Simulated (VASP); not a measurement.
# LiSc (CsCl type) in VASP: further runs

LiSc (CsCl type) is run at these levels: PBE; tasks: electric field gradients.

All numbers are computed with VASP 6.6.1; they aren't measurements. Logs are shortened: lines on timing, memory, paths and dates and some standing lists are left out, and cuts for length are marked.

**1. The cell of the first run**

It takes space group P4/mmm (No. 123, tetragonal). The conventional cell has a = 3.435 Å, b = 3.435 Å, c = 3.591 Å, α = 90.00°, β = 90.00°, γ = 90.00°. Within 4.0 Å of Li (site symmetry 4/mmm) lie 8 Sc at 3.02 Å and 6 Li at 3.44 to 3.59 Å. Within 4.0 Å of Sc (site symmetry 4/mmm) lie 8 Li at 3.02 Å and 6 Sc at 3.44 to 3.59 Å.

**2. Electric field gradients, PBE (z stretched by +3 % at fixed volume)**

INCAR

```
ALGO = Normal
EDIFF = 1E-8
ENCUT = 520
GGA = PE
ISIF = 2
ISMEAR = -1
LASPH = True
LCHARG = False
LEFG = True
LREAL = False
LWAVE = False
NBANDS = 14
NELM = 60
PREC = Accurate
SIGMA = 0.05
```

KPOINTS

```
k-points
0
Gamma
  11 11 11
```

POSCAR

```
LiSc
1.0
    3.4353677092      0.0000000000      0.0000000000
    0.0000000000      3.4353677092      0.0000000000
    0.0000000000      0.0000000000      3.5911129597
Li Sc
1 1
Direct
    0.0000000000      0.0000000000      0.0000000000
    0.5000000000      0.5000000000      0.5000000000
```

Potentials or basis: VASP PAW PBE potentials, release 64 (Li_sv, Sc_sv).

Run with:

```
cat potpaw_PBE.64/Li_sv/POTCAR potpaw_PBE.64/Sc_sv/POTCAR > POTCAR
mpirun -np 1 vasp_std > vasp.out
```

OUTCAR:

```text
EDIFF = 1E-8
   ENCUT = 520
   GGA = PE
   ISIF = 2
   ISMEAR = -1
   LASPH = True
   LREAL = False
   NELM = 60
   PREC = Accurate

 ion  position               nearest neighbor table
   1  0.000  0.000  0.000-
   2  0.500  0.500  0.500-

  LATTYP: Found a simple tetragonal cell.
 ALAT       =     3.4353677092
 C/A-ratio  =     1.0453358312

  Lattice vectors:

 A1 = (   3.4353677092,   0.0000000000,   0.0000000000)
 A2 = (   0.0000000000,   3.4353677092,   0.0000000000)
 A3 = (   0.0000000000,   0.0000000000,   3.5911129597)

Analysis of symmetry for initial positions (statically):
=====================================================================
 Subroutine PRICEL returns:
 Original cell was already a primitive cell.

 Routine SETGRP: Setting up the symmetry group for a
 simple tetragonal supercell.

 Subroutine GETGRP returns: Found 16 space group operations
 (whereof 16 operations were pure point group operations)
 out of a pool of 16 trial point group operations.

The static configuration has the point symmetry D_4h.

Analysis of symmetry for dynamics (positions and initial velocities):
=====================================================================
 Subroutine PRICEL returns:
 Original cell was already a primitive cell.

 Routine SETGRP: Setting up the symmetry group for a
 simple tetragonal supercell.

 Subroutine GETGRP returns: Found 16 space group operations
 (whereof 16 operations were pure point group operations)
 out of a pool of 16 trial point group operations.

The dynamic configuration has the point symmetry D_4h.

 Subroutine INISYM returns: Found 16 space group operations
 (whereof 16 operations are pure point group operations),
 and found     1 'primitive' translations

----------------------------------------------------------------------------------------

                                     Primitive cell

  volume of cell :      42.3814

  direct lattice vectors                    reciprocal lattice vectors
     3.435367709  0.000000000  0.000000000     0.291089655  0.000000000  0.000000000
     0.000000000  3.435367709  0.000000000     0.000000000  0.291089655  0.000000000
[... 135 lines left out ...]
 val. band max:        2.5104224981   @ k =   0.0000   0.0000   0.0000
 cond. band min:       2.5134046864   @ k =   0.0000   0.0000   0.0000
 fundamental gap:      0.0029821883
 Fermi energy:         2.5119355292

 k-point     1 :       0.0000    0.0000    0.0000
  band No.  band energies     occupation
      1     -47.4934      2.00000
      2     -42.7000      2.00000
      3     -26.0575      2.00000
      4     -26.0414      2.00000
      5     -26.0414      2.00000
      6      -2.0253      2.00000
      7       2.5104      1.01513
      8       2.5134      0.98531
      9       4.9677      0.00000
     10       4.9677      0.00000
     11       5.0797      0.00000
     12       7.8313      0.00000
     13       8.8220      0.00000
     14       8.8220      0.00000
[... 377 lines left out ...]
      1     -47.4899      2.00000
      2     -42.6995      2.00000
      3     -26.0773      2.00000
      4     -26.0605      2.00000
      5     -26.0377      2.00000
      6      -1.5286      2.00000
      7       2.5379      0.74592
      8       2.6407      0.14155
      9       4.3604      0.00000
     10       4.6777      0.00000
     11       4.9303      0.00000
     12       7.4847      0.00000
     13       8.4539      0.00000
     14       9.7733      0.00000

 [... further k-points ...]

------------------------ aborting loop because EDIFF is reached ----------------------------------------

  FORCE on cell =-STRESS in cart. coord.  units (eV):
  Direction    XX          YY          ZZ          XY          YZ          ZX
  --------------------------------------------------------------------------------------
  -------------------------------------------------------------------------------------
  Total        0.0852494      0.0852494     -0.1781241      0.0000000      0.0000000     -0.0000000
  in kB        3.2227475      3.2227475     -6.7337629      0.0000000      0.0000000     -0.0000000
  external PRESSURE =      -0.0960893 kB  Pullay stress =       0.0000000 kB

 VOLUME and BASIS-vectors are now :
 -----------------------------------------------------------------------------
  energy-cutoff  :      520.00
  volume of cell :       42.38
      direct lattice vectors                 reciprocal lattice vectors
     3.435367709  0.000000000  0.000000000     0.291089655  0.000000000  0.000000000
     0.000000000  3.435367709  0.000000000     0.000000000  0.291089655  0.000000000
     0.000000000  0.000000000  3.591112960     0.000000000  0.000000000  0.278465203

 POSITION                                       TOTAL-FORCE (eV/Angst)
 -----------------------------------------------------------------------------------
      0.00000      0.00000      0.00000         0.000000      0.000000      0.000000
      1.71768      1.71768      1.79556         0.000000      0.000000      0.000000
 -----------------------------------------------------------------------------------
    total drift:                                0.000000      0.000000      0.000000

  FREE ENERGIE OF THE ION-ELECTRON SYSTEM (eV)
  ---------------------------------------------------
  free  energy   TOTEN  =        -7.7495590063 eV

  energy  without entropy=       -7.7263320763  energy(sigma->0) =       -7.73794554

 Electric field gradients (V/A^2)
---------------------------------------------------------------------
 ion       V_xx      V_yy      V_zz      V_xy      V_xz      V_yz
---------------------------------------------------------------------
   1       0.001     0.001    -0.002    -0.000    -0.000     0.000
   2       1.050     1.050    -2.101    -0.000    -0.000    -0.000
---------------------------------------------------------------------

 Electric field gradients after diagonalization (V/A^2)
 (convention: |V_zz| > |V_xx| > |V_yy|)
----------------------------------------------------------------------
 ion       V_xx      V_yy      V_zz     asymmetry (V_yy - V_xx)/ V_zz
----------------------------------------------------------------------
   1       0.001     0.001    -0.002       0.000
   2       1.050     1.050    -2.101       0.000
----------------------------------------------------------------------

           NMR quadrupolar parameters

 Cq : quadrupolar parameter    Cq=e*Q*V_zz/h
 eta: asymmetry parameters     (V_yy - V_xx)/ V_zz
 Q  : nuclear electric quadrupole moment in mb (millibarn)
----------------------------------------------------------------------
 ion       Cq(MHz)       eta       Q (mb)
----------------------------------------------------------------------
   1      -0.000       0.000       1.000
   2      -0.005       0.000       1.000
----------------------------------------------------------------------
```

Wall time 51 s (1 thread of Intel Xeon Platinum 8488C (Sapphire Rapids), shared host); peak memory 0.21 GiB.

Results:

```
Free energy                             : -7.7496 eV
Band gap on the k mesh                  : zero (bands 7 and 8 overlap by 0.79 eV)
Largest electric field gradient by atom : Li -0.0; Sc -2.1 V/Å²
```

Electric field gradients, principal values (V/Å²):
```csv
atom,least,middle,greatest (by size)
1 Li,0.001,0.001,-0.002
2 Sc,1.050,1.050,-2.101
```

Caveat: the cutoff is under 1.25 times the usual one of these potentials, so pressure, stress and relaxed cells hold a basis-set (Pulay) error; without QUAD_EFG the Cq values of the log hold for a quadrupole moment of 1 mb, not for the nuclei.

**3. Electric field gradients, PBE (atom 1 (Li) moved by [0.12, 0.0, 0.0] A)**

INCAR

```
PREC = Accurate
ENCUT = 520
EDIFF = 1E-8
ISMEAR = -1
SIGMA = 0.05
LREAL = False
LASPH = True
NELM = 80
ALGO = Normal
ISIF = 2
LWAVE = False
LCHARG = False
GGA = PE
LEFG = True
NBANDS = 14
```

KPOINTS

```
regular mesh
0
Gamma
  11 11 11
```

POSCAR

```
LiSc
1.0
    3.4865174366      0.0000000000      0.0000000000
    0.0000000000      3.4865174366      0.0000000000
    0.0000000000      0.0000000000      3.4865174366
Li Sc
1 1
Direct
    0.0344182991      0.0000000000      0.0000000000
    0.5000000000      0.5000000000      0.5000000000
```

Potentials or basis: VASP PAW PBE potentials, release 64 (Li_sv, Sc_sv).

Run with:

```
cat potpaw_PBE.64/Li_sv/POTCAR potpaw_PBE.64/Sc_sv/POTCAR > POTCAR
mpirun -np 1 vasp_std > vasp.out
```

OUTCAR:

```text
PREC = Accurate
   ENCUT = 520
   EDIFF = 1E-8
   ISMEAR = -1
   LREAL = False
   LASPH = True
   NELM = 80
   ISIF = 2
   GGA = PE

 ion  position               nearest neighbor table
   1  0.034  0.000  0.000-   2 2.95   2 2.95   2 2.95   2 2.95
   2  0.500  0.500  0.500-   1 2.95   1 2.95   1 2.95   1 2.95

  LATTYP: Found a simple cubic cell.
 ALAT       =     3.4865174366

  Lattice vectors:

 A1 = (   3.4865174366,   0.0000000000,   0.0000000000)
 A2 = (   0.0000000000,   3.4865174366,   0.0000000000)
 A3 = (   0.0000000000,   0.0000000000,   3.4865174366)

Analysis of symmetry for initial positions (statically):
=====================================================================
 Subroutine PRICEL returns:
 Original cell was already a primitive cell.

 Routine SETGRP: Setting up the symmetry group for a
 simple cubic supercell.

 Subroutine GETGRP returns: Found  8 space group operations
 (whereof  8 operations were pure point group operations)
 out of a pool of 48 trial point group operations.

The static configuration has the point symmetry C_4v.

Analysis of symmetry for dynamics (positions and initial velocities):
=====================================================================
 Subroutine PRICEL returns:
 Original cell was already a primitive cell.

 Routine SETGRP: Setting up the symmetry group for a
 simple cubic supercell.

 Subroutine GETGRP returns: Found  8 space group operations
 (whereof  8 operations were pure point group operations)
 out of a pool of 48 trial point group operations.

The dynamic configuration has the point symmetry C_4v.

 Subroutine INISYM returns: Found  8 space group operations
 (whereof  8 operations are pure point group operations),
 and found     1 'primitive' translations

----------------------------------------------------------------------------------------

                                     Primitive cell

  volume of cell :      42.3814

  direct lattice vectors                    reciprocal lattice vectors
     3.486517437  0.000000000  0.000000000     0.286819159  0.000000000  0.000000000
     0.000000000  3.486517437  0.000000000     0.000000000  0.286819159  0.000000000
     0.000000000  0.000000000  3.486517437     0.000000000  0.000000000  0.286819159

  length of vectors
     3.486517437  3.486517437  3.486517437     0.286819159  0.286819159  0.286819159

  position of ions in fractional coordinates (direct lattice)
     0.034418299  0.000000000  0.000000000
     0.500000000  0.500000000  0.500000000

  ion indices of the primitive-cell ions
   primitive index   ion index
                 1           1
                 2           2

----------------------------------------------------------------------------------------

 KPOINTS: regular mesh

Automatic generation of k-mesh.
 Grid dimensions read from file:
 generate k-points for:   11   11   11

 Generating k-lattice:

[... 80 lines left out ...]
     AMIX     =   0.40;   BMIX     =  1.00
     AMIX_MAG =   1.60;   BMIX_MAG =  1.00
  volume/ion in A,a.u.               =      21.19       143.00
  Fermi-wavevector in a.u.,A,eV,Ry     =   1.131685  2.138575 17.425139  1.280712
  Thomas-Fermi vector in A             =   2.268385
   LORBIT       =      0    0 simple, 1 ext, 2 COOP (PROOUT), +10 PAW based schemes
   GGA     = PE    functional components
   LHFCALC =     F    Hartree Fock is set to
   AEXX    =    0.0000 exact exchange contribution
   IVDW    =     0    specifies the selected vdW correction
   LEPSILON=     F    determine dielectric tensor
   LRPA    =     F    only Hartree local field effects (RPA)
 non-spin polarized calculation
  energy-cutoff  :      520.00
  volume of cell :       42.38
 maximum number of plane-waves:      1189
 NGX is ok and might be reduce to    28

 number of electron      14.0000009 magnetization

 Free energy of the ion-electron system (eV)
  ---------------------------------------------------
  ext. energy  EPLUGINS =         0.00000000
  ---------------------------------------------------
  free energy    TOTEN  =        -7.73347827 eV

  energy without entropy =       -7.71101544  energy(sigma->0) =       -7.72224686

 E-fermi :   2.5096     XC(G=0):  -8.8942

 val. band max:        2.5085798625   @ k =   0.1818   0.0909   0.0000
 cond. band min:       2.5107034040   @ k =   0.0000   0.1818   0.0909
 fundamental gap:      0.0021235416
 Fermi energy:         2.5096017300

 k-point     1 :       0.0000    0.0000    0.0000
  band No.  band energies     occupation
      1     -47.4960      2.00000
      2     -42.7075      2.00000
      3     -26.0510      2.00000
      4     -26.0502      2.00000
      5     -26.0502      2.00000
      6      -2.0236      2.00000
      7       2.5082      1.01352
      8       2.5123      0.97331
      9       4.9950      0.00000
     10       4.9950      0.00000
     11       4.9954      0.00000
     12       8.4823      0.00000
     13       8.4823      0.00000
     14       8.5283      0.00000
[... 377 lines left out ...]
      1     -47.4869      2.00000
      2     -42.7062      2.00000
      3     -26.1540      2.00000
      4     -26.0495      2.00000
      5     -26.0412      2.00000
      6      -0.0393      2.00000
      7       1.5393      2.00000
      8       2.9972      0.00012
      9       3.8358      0.00000
     10       3.9508      0.00000
     11       5.0134      0.00000
     12       5.9355      0.00000
     13      10.9717      0.00000
     14      11.9842      0.00000

 [... further k-points ...]

------------------------ aborting loop because EDIFF is reached ----------------------------------------

  FORCE on cell =-STRESS in cart. coord.  units (eV):
  Direction    XX          YY          ZZ          XY          YZ          ZX
  --------------------------------------------------------------------------------------
  -------------------------------------------------------------------------------------
  Total       -0.0243128      0.0407613      0.0407613      0.0000000      0.0000000      0.0000000
  in kB       -0.9191164      1.5409300      1.5409300      0.0000000      0.0000000      0.0000000
  external PRESSURE =       0.7209145 kB  Pullay stress =       0.0000000 kB

 VOLUME and BASIS-vectors are now :
 -----------------------------------------------------------------------------
  energy-cutoff  :      520.00
  volume of cell :       42.38
      direct lattice vectors                 reciprocal lattice vectors
     3.486517437  0.000000000  0.000000000     0.286819159  0.000000000  0.000000000
     0.000000000  3.486517437  0.000000000     0.000000000  0.286819159  0.000000000
     0.000000000  0.000000000  3.486517437     0.000000000  0.000000000  0.286819159

 POSITION                                       TOTAL-FORCE (eV/Angst)
 -----------------------------------------------------------------------------------
      0.12000      0.00000      0.00000        -0.335443      0.000000     -0.000000
      1.74326      1.74326      1.74326         0.335443      0.000000      0.000000
 -----------------------------------------------------------------------------------
    total drift:                                0.000104      0.000000      0.000001

  FREE ENERGIE OF THE ION-ELECTRON SYSTEM (eV)
  ---------------------------------------------------
  free  energy   TOTEN  =        -7.7334782704 eV

  energy  without entropy=       -7.7110154427  energy(sigma->0) =       -7.72224686

 Electric field gradients (V/A^2)
---------------------------------------------------------------------
 ion       V_xx      V_yy      V_zz      V_xy      V_xz      V_yz
---------------------------------------------------------------------
   1      -0.024     0.012     0.012     0.000     0.000    -0.000
   2       0.145    -0.072    -0.072    -0.000     0.000    -0.000
---------------------------------------------------------------------

 Electric field gradients after diagonalization (V/A^2)
 (convention: |V_zz| > |V_xx| > |V_yy|)
----------------------------------------------------------------------
 ion       V_xx      V_yy      V_zz     asymmetry (V_yy - V_xx)/ V_zz
----------------------------------------------------------------------
   1       0.012     0.012    -0.024       0.000
   2      -0.072    -0.072     0.145       0.000
----------------------------------------------------------------------

           NMR quadrupolar parameters

 Cq : quadrupolar parameter    Cq=e*Q*V_zz/h
 eta: asymmetry parameters     (V_yy - V_xx)/ V_zz
 Q  : nuclear electric quadrupole moment in mb (millibarn)
----------------------------------------------------------------------
 ion       Cq(MHz)       eta       Q (mb)
----------------------------------------------------------------------
   1      -0.000       0.000       1.000
   2       0.000       0.000       1.000
----------------------------------------------------------------------
```

stdout:

```text
POSCAR found type information on POSCAR LiSc
 POSCAR found :  2 types and       2 ions
 scaLAPACK will be used
 LDA part: xc-table for (Slater+PW92), standard interpolation
 POSCAR, INCAR and KPOINTS ok, starting setup
 FFT: planning ... GRIDC
 FFT: planning ... GRID_SOFT
 FFT: planning ... GRID
 WAVECAR not read
 entering main loop
ion   1

ion   2
```

It took 48 s on 1 thread of Intel Xeon Platinum 8488C (Sapphire Rapids), shared host; peak memory 0.21 GiB.

Results:

```
Free energy                             : -7.7335 eV
Largest force                           : 0.335 eV/Å
Band gap on the k mesh                  : zero (bands 7 and 8 overlap by 0.85 eV)
Largest electric field gradient by atom : Li -0.02; Sc +0.14 V/Å²
```

Forces in eV/Å, atoms in the order of the input:
```
Li  -0.335  0.000  0.000
Sc   0.335  0.000  0.000
```

Caveat: the cell differs from its parent crystal (atom 1 (Li) moved by [0.12, 0.0, 0.0] A); the cutoff is under 1.25 times the usual one of these potentials, so pressure, stress and relaxed cells hold a basis-set (Pulay) error; without QUAD_EFG the Cq values of the log hold for a quadrupole moment of 1 mb, not for the nuclei.

(Continued in part 2 of 2.)
